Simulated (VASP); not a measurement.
# CmAgGe: relaxation of shape and atoms at fixed volume with PBEsol

CmAgGe:

```
Cm Ag Ge
1.0
     4.60844    0.00000    0.00000
    -2.30422    3.99102    0.00000
     0.00000    0.00000    3.87780
Cm Ag Ge
1 1 1
Cartesian
  0.0000 0.0000 0.0000
  2.3042 1.3303 1.9389
  0.0000 2.6607 1.9389
```

```
Program                : VASP 6.6.1
Task                   : relaxation of shape and atoms at fixed volume
Functional             : PBEsol
Potentials or basis    : VASP PAW PBE potentials, release 64 (Cm, Ag, Ge_d)
Cutoff                 : 600 eV
k mesh                 : 6 × 6 × 4
Occupations            : gaussian, width 0.05 eV
Spin                   : collinear spin
Starting moments       : [7.54, 0.0, 0.0] μB
Dipole correction      : no
Further INCAR settings : ALGO = Normal; EDIFF = 1e-06; IBRION = 2; EDIFFG = -0.04; NSW = 60; ISIF = 4
```

```
Energy gained by relaxing                             : 2.4 meV/atom
Ionic steps                                           : 3
Pressure after relaxing                               : -8.6 GPa
Net moment                                            : -0.71 μB per cell
Site moments                                          : Cm -0.60; Ag -0.01; Ge -0.01 μB
Valence electrons inside the program's atomic spheres : Cm 16.16; Ag 9.93; Ge 12.29
```

Stress tensor (GPa, compression positive):
```
-8.56  0.00  0.00
 0.00 -8.56  0.00
 0.00  0.00 -8.82
```

The path:
| step | energy change (eV) | largest force (eV/Å) | pressure (GPa) | volume (Å³) |
| --- | --- | --- | --- | --- |
| 1 | 0.0000 | 0.0000 | -9.19 | 71.32 |
| 2 | -0.0040 | 0.0000 | -9.02 | 71.32 |
| 3 | -0.0071 | 0.0000 | -8.65 | 71.32 |

Final structure:
```
Cm Ag Ge
1.0
     4.54260    0.00000    0.00000
    -2.27130    3.93401    0.00000
     0.00000    0.00000    3.99102
Cm Ag Ge
1 1 1
Direct
  0.00000 0.00000 0.00000
  0.66667 0.33333 0.50000
  0.33333 0.66667 0.50000
```

Levels at points of the mesh, in eV from the Fermi level:
Spin up:
```csv
k point,band 19,band 20,band 21,band 22,band 23,band 24
"(0.00, 0.00, 0.00)",-0.40,-0.07,-0.07,0.48,0.49,0.49
"(0.50, 0.00, 0.00)",-0.45,-0.28,-0.07,0.02,0.52,0.58
"(0.00, 0.00, 0.50)",-0.57,-0.57,0.71,0.71,0.80,1.49
"(0.50, 0.00, 0.50)",-0.71,-0.43,-0.12,-0.08,-0.04,0.63
```
Spin down:
```csv
k point,band 18,band 19,band 20,band 21,band 22,band 23,band 24,band 25,band 26,band 27
"(0.00, 0.00, 0.00)",-0.68,-0.52,-0.47,-0.47,-0.21,0.04,0.04,0.70,1.29,1.69
"(0.50, 0.00, 0.00)",-0.90,-0.83,-0.21,0.03,0.04,0.08,0.34,0.40,0.59,3.29
"(0.00, 0.00, 0.50)",-0.72,-0.68,-0.49,-0.49,0.03,0.21,1.44,1.44,2.40,2.40
"(0.50, 0.00, 0.50)",-1.55,-0.83,-0.80,-0.71,-0.19,-0.01,0.06,0.20,0.44,3.32
```

Run time: 9.4 min on 1 thread of Intel(R) Xeon(R) Platinum 8488C (Sapphire Rapids), on a shared host, peak memory 0.35 GiB.

Caveat: the k points lie up to 0.39 Å⁻¹ apart in the final cell; the magnetic or orbital state may not be the lowest; the PAW data sets were made with another functional, which shifts forces and pressure a little; spin-orbit coupling is left out, which moves the levels of the heavy elements.
